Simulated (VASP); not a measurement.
# Co (Im-3m) in VASP: single point with PBE

Aim: the single point of Co with PBE.

All numbers are computed with VASP 6.6.1; they aren't measurements. Logs are shortened: lines on timing, memory, paths and dates and some standing lists are left out, and cuts for length are marked.

## Step 1: The cell of the first run

Symmetry: Im-3m, No. 229, cubic system. Conventional cell: a = 2.811 Å, b = 2.811 Å, c = 2.811 Å, α = 90.00°, β = 90.00°, γ = 90.00°. Within 3.2 Å of Co (site symmetry m-3m) lie 14 Co at 2.43 to 2.81 Å.

This isn't the form of Co at room conditions, which is hcp.

## Step 2: Single point, PBE

Input file INCAR:

```
PREC = Accurate ; ENCUT = 600
EDIFF = 1E-6 ; ISMEAR = 1
SIGMA = 0.0457 ; LREAL = F
LASPH = T ; NELM = 120
ALGO = Normal ; ISIF = 2
LWAVE = F ; LCHARG = T
GGA = PE ; LELF = T
LVHAR = T ; NBANDS = 10
GGA_COMPAT = F
```

Input file KPOINTS:

```
Automatic mesh
0
Gamma
  17 17 17
```

Input file POSCAR:

```
Co
1.0
   -1.4052910000      1.4052910000      1.4052910000
    1.4052910000     -1.4052910000      1.4052910000
    1.4052910000      1.4052910000     -1.4052910000
Co
1
Direct
    0.0000000000      0.0000000000      0.0000000000
```

Potentials or basis: VASP PAW PBE potentials, release 64 (Co).

On the command line:

```sh
$ cat potpaw_PBE.64/Co/POTCAR > POTCAR
$ mpirun -np 1 vasp_std > vasp.out
```

OUTCAR:

```text
PREC = Accurate
   ENCUT = 600
   EDIFF = 1E-6
   ISMEAR = 1
   LREAL = F
   LASPH = T
   NELM = 120
   ISIF = 2
   GGA = PE

 ion  position               nearest neighbor table
   1  0.000  0.000  0.000-

  LATTYP: Found a body centered cubic cell.
 ALAT       =     2.8105820000

  Lattice vectors:

 A1 = (  -1.4052910000,   1.4052910000,   1.4052910000)
 A2 = (   1.4052910000,  -1.4052910000,   1.4052910000)
 A3 = (   1.4052910000,   1.4052910000,  -1.4052910000)

Analysis of symmetry for initial positions (statically):
=====================================================================
 Subroutine PRICEL returns:
 Original cell was already a primitive cell.

 Routine SETGRP: Setting up the symmetry group for a
 body centered cubic supercell.

 Subroutine GETGRP returns: Found 48 space group operations
 (whereof 48 operations were pure point group operations)
 out of a pool of 48 trial point group operations.

The static configuration has the point symmetry O_h .

Analysis of symmetry for dynamics (positions and initial velocities):
=====================================================================
 Subroutine PRICEL returns:
 Original cell was already a primitive cell.

 Routine SETGRP: Setting up the symmetry group for a
 body centered cubic supercell.

 Subroutine GETGRP returns: Found 48 space group operations
 (whereof 48 operations were pure point group operations)
 out of a pool of 48 trial point group operations.

The dynamic configuration has the point symmetry O_h .

 Subroutine INISYM returns: Found 48 space group operations
 (whereof 48 operations are pure point group operations),
 and found     1 'primitive' translations

----------------------------------------------------------------------------------------

                                     Primitive cell

  volume of cell :      11.1009

  direct lattice vectors                    reciprocal lattice vectors
    -1.405291000  1.405291000  1.405291000     0.000000000  0.355798194  0.355798194
     1.405291000 -1.405291000  1.405291000     0.355798194  0.000000000  0.355798194
     1.405291000  1.405291000 -1.405291000     0.355798194  0.355798194  0.000000000

  length of vectors
     2.434035411  2.434035411  2.434035411     0.503174632  0.503174632  0.503174632

  position of ions in fractional coordinates (direct lattice)
     0.000000000  0.000000000  0.000000000

  ion indices of the primitive-cell ions
   primitive index   ion index
                 1           1

----------------------------------------------------------------------------------------

 KPOINTS: Automatic mesh

Automatic generation of k-mesh.
 Grid dimensions read from file:
 generate k-points for:   17   17   17

 Generating k-lattice:

  Cartesian coordinates                     Fractional coordinates (reciprocal lattice)
     0.000000000  0.020929306  0.020929306     0.058823529  0.000000000  0.000000000
     0.020929306  0.000000000  0.020929306     0.000000000  0.058823529  0.000000000
     0.020929306  0.020929306  0.000000000     0.000000000  0.000000000  0.058823529

  Length of vectors
     0.029598508  0.029598508  0.029598508

  Shift w.r.t. Gamma in fractional coordinates (k-lattice)
     0.000000000  0.000000000  0.000000000

 Subroutine IBZKPT returns following result:
 ===========================================

 Found    165 irreducible k-points:

 Following reciprocal coordinates:
            Coordinates               Weight
  0.000000  0.000000  0.000000      1.000000
  0.058824  0.000000  0.000000     12.000000
  0.117647  0.000000  0.000000     12.000000
  0.176471  0.000000  0.000000     12.000000
  0.235294  0.000000  0.000000     12.000000
  0.294118  0.000000  0.000000     12.000000
[... 16 lines left out ...]
  0.411765  0.117647  0.000000     48.000000
  0.176471  0.176471  0.000000     24.000000
 [... further k-points ...]
   k-points           NKPTS =    165   k-points in BZ     NKDIM =    165   number of bands    NBANDS=     10
   number of dos      NEDOS =    301   number of ions     NIONS =      1
   total plane-waves  NPLWV =   8000
   dimension x,y,z NGX =    20 NGY =   20 NGZ =   20
   dimension x,y,z NGXF=    40 NGYF=   40 NGZF=   40
   ions per type =               1
   NGX,Y,Z   is equivalent  to a cutoff of  13.66, 13.66, 13.66 a.u.
   NGXF,Y,Z  is equivalent  to a cutoff of  27.32, 27.32, 27.32 a.u.
 SYSTEM =  unknown system
   PREC   = accura    normal or accurate (medium, high low for compatibility)
   ISTART =      0    job   : 0-new  1-cont  2-samecut
   ICHARG =      2    charge: 1-file 2-atom 10-const
   ISPIN  =      1    spin polarized calculation?
   LNONCOLLINEAR =      F non collinear calculations
   LSORBIT =      F    spin-orbit coupling
   LASPH  =      T    aspherical Exc in radial PAW
   ENCUT  =  600.0 eV  44.10 Ry    6.64 a.u.   4.86  4.86  4.86*2*pi/ulx,y,z
   NELM   =    120;   NELMIN=  2; NELMDL= -5     # of ELM steps
   EDIFF  = 0.1E-05   stopping-criterion for ELM
   LREAL  =      F    real-space projection
   EDIFFG = 0.1E-04   stopping-criterion for IOM
   NSW    =      0    number of steps for IOM
   IBRION =     -1    ionic relax: 0-MD 1-quasi-New 2-CG
   NFREE  =      0    steps in history (QN), initial steepest desc. (CG)
   ISIF   =      2    stress and relaxation
   ISYM   =      2    0-nonsym 1-usesym 2-fastsym
   POTIM  = 0.5000    time-step for ionic-motion
   TEBEG  =    0.0;   TEEND  =   0.0 temperature during run
   PSTRESS=    0.0 pullay stress
   NELECT =       9.0000    total number of electrons
   NUPDOWN=      -1.0000    fix difference up-down
   EMIN   =  10.00;   EMAX   =-10.00  energy-range for DOS
   EFERMI =   0.00;   METHOD = LEGACY
   ISMEAR =     1;   SIGMA  =   0.05  broadening in eV -4-tet -1-fermi 0-gaus
   EFERMI_NEDOS =   21; number of points for ismear=-14 and -15
   IALGO  =     38    algorithm
   IMIX   =      4    mixing-type and parameters
     AMIX     =   0.40;   BMIX     =  1.00
     AMIX_MAG =   1.60;   BMIX_MAG =  1.00
  volume/ion in A,a.u.               =      11.10        74.91
  Fermi-wavevector in a.u.,A,eV,Ry     =   1.526521  2.884706 31.705192  2.330266
  Thomas-Fermi vector in A             =   2.634543
   LORBIT       =      0    0 simple, 1 ext, 2 COOP (PROOUT), +10 PAW based schemes
   GGA     = PE    functional components
   LHFCALC =     F    Hartree Fock is set to
   AEXX    =    0.0000 exact exchange contribution
   IVDW    =     0    specifies the selected vdW correction
   LEPSILON=     F    determine dielectric tensor
   LRPA    =     F    only Hartree local field effects (RPA)
 non-spin polarized calculation
 Methfessel and Paxton  Order N= 1 SIGMA  =   0.05
  energy-cutoff  :      600.00
  volume of cell :       11.10
 maximum number of plane-waves:       379
   NGX =  9   NGY =  9   NGZ =  9

 number of electron       9.0000001 magnetization

 Free energy of the ion-electron system (eV)
  ---------------------------------------------------
  ext. energy  EPLUGINS =         0.00000000
  ---------------------------------------------------
  free energy    TOTEN  =        -6.57477455 eV

  energy without entropy =       -6.57392314  energy(sigma->0) =       -6.57449075

 E-fermi :   9.7080     XC(G=0): -13.2793

 val. band max:        9.7055046871   @ k =   0.3529   0.2941   0.0000
 cond. band min:       9.7086611460   @ k =   0.3529   0.0588   0.0000
 fundamental gap:      0.0031564588
 Fermi energy:         9.7080014320

 k-point     1 :       0.0000    0.0000    0.0000
  band No.  band energies     occupation
      1       1.1564      2.00000
      2       8.0444      2.00000
      3       8.0444      2.00000
      4       8.0444      2.00000
      5       9.4883      2.00000
      6       9.4883      2.00000
      7      35.3175      0.00000
      8      35.3175      0.00000
      9      35.3175      0.00000
     10      40.5908      0.00000

 k-point     2 :       0.0588    0.0000    0.0000
  band No.  band energies     occupation
      1       1.2999      2.00000
      2       8.0067      2.00000
      3       8.0406      2.00000
      4       8.1166      2.00000
      5       9.4497      2.00000
      6       9.4913      2.00000
      7      34.3306      0.00000
      8      35.1037      0.00000
      9      35.1990      0.00000
     10      39.7826      0.00000

 k-point     3 :       0.1176    0.0000    0.0000
  band No.  band energies     occupation
      1       1.7225      2.00000
      2       7.9000      2.00000
      3       8.0191      2.00000
      4       8.3275      2.00000
      5       9.3587      2.00000
      6       9.5009      2.00000
      7      32.0599      0.00000
      8      34.3235      0.00000
      9      34.9087      0.00000
     10      38.3077      0.00000

 k-point     4 :       0.1765    0.0000    0.0000
  band No.  band energies     occupation
      1       2.3970      2.00000
      2       7.7410      2.00000
      3       7.9609      2.00000
      4       8.6588      2.00000
      5       9.2770      2.00000
      6       9.5188      2.00000
      7      29.2924      0.00000
      8      33.0753      0.00000
      9      34.5632      0.00000
     10      36.2893      0.00000
[... 222 lines left out ...]
 k-point    22 :       0.3529    0.1176   -0.0000
  band No.  band energies     occupation
      1       5.5818      2.00000
      2       7.1044      2.00000
      3       8.3094      2.00000
      4       9.3858      2.00000
      5       9.8149     -0.00462
      6      11.3165      0.00000
      7      18.9131      0.00000
      8      26.1142      0.00000
      9      29.7146      0.00000
     10      35.2409      0.00000

 k-point    23 :       0.4118    0.1176    0.0000
  band No.  band energies     occupation
      1       5.6691      2.00000
      2       7.0478      2.00000
      3       8.6454      2.00000
      4       9.4167      2.00000
      5       9.9328     -0.00000
      6      12.0269      0.00000
      7      17.3504      0.00000
      8      25.8020      0.00000
      9      29.3273      0.00000
     10      35.1815      0.00000

 k-point    24 :       0.1765    0.1765    0.0000
  band No.  band energies     occupation
      1       4.4781      2.00000
      2       7.4322      2.00000
      3       7.5182      2.00000
      4       9.1632      2.00000
      5       9.6508      2.07072
      6       9.9926     -0.00000
      7      25.2106      0.00000
      8      26.0804      0.00000
      9      31.5917      0.00000
     10      35.9564      0.00000

 [... further k-points ...]

------------------------ aborting loop because EDIFF is reached ----------------------------------------

  FORCE on cell =-STRESS in cart. coord.  units (eV):
  Direction    XX          YY          ZZ          XY          YZ          ZX
  --------------------------------------------------------------------------------------
  -------------------------------------------------------------------------------------
  Total       -0.8191648     -0.8191648     -0.8191648      0.0000000      0.0000000      0.0000000
  in kB     -118.2287441   -118.2287441   -118.2287441      0.0000000      0.0000000      0.0000000
  external PRESSURE =    -118.2287441 kB  Pullay stress =       0.0000000 kB

 VOLUME and BASIS-vectors are now :
 -----------------------------------------------------------------------------
  energy-cutoff  :      600.00
  volume of cell :       11.10
      direct lattice vectors                 reciprocal lattice vectors
    -1.405291000  1.405291000  1.405291000     0.000000000  0.355798194  0.355798194
     1.405291000 -1.405291000  1.405291000     0.355798194  0.000000000  0.355798194
     1.405291000  1.405291000 -1.405291000     0.355798194  0.355798194  0.000000000

 POSITION                                       TOTAL-FORCE (eV/Angst)
 -----------------------------------------------------------------------------------
      0.00000      0.00000      0.00000         0.000000     -0.000000      0.000000
 -----------------------------------------------------------------------------------
    total drift:                                0.000000     -0.000000      0.000000

  FREE ENERGIE OF THE ION-ELECTRON SYSTEM (eV)
  ---------------------------------------------------
  free  energy   TOTEN  =        -6.5747745518 eV

  energy  without entropy=       -6.5739231371  energy(sigma->0) =       -6.57449075
```

It took 30 s on 1 thread of Intel Xeon 8259CL, shared host; peak memory 0.14 GiB.

What came out:

* Free energy: -6.5748 eV
* Pressure: -11.8 GPa
* Band gap on the k mesh: zero (an odd number of electrons rules out a gap without spin polarisation)

Levels at points of the mesh, in eV from the Fermi level:
```
           k point  band 1  band 2  band 3  band 4  band 5  band 6  band 7  band 8
(0.00, 0.00, 0.00)   -8.55   -1.66   -1.66   -1.66   -0.22   -0.22   25.61   25.61
```

Caveat: the cell stands under tension; the run has no spin polarisation. Spin polarisation is off, so any magnetic state and its effect on volume and gap are missing.
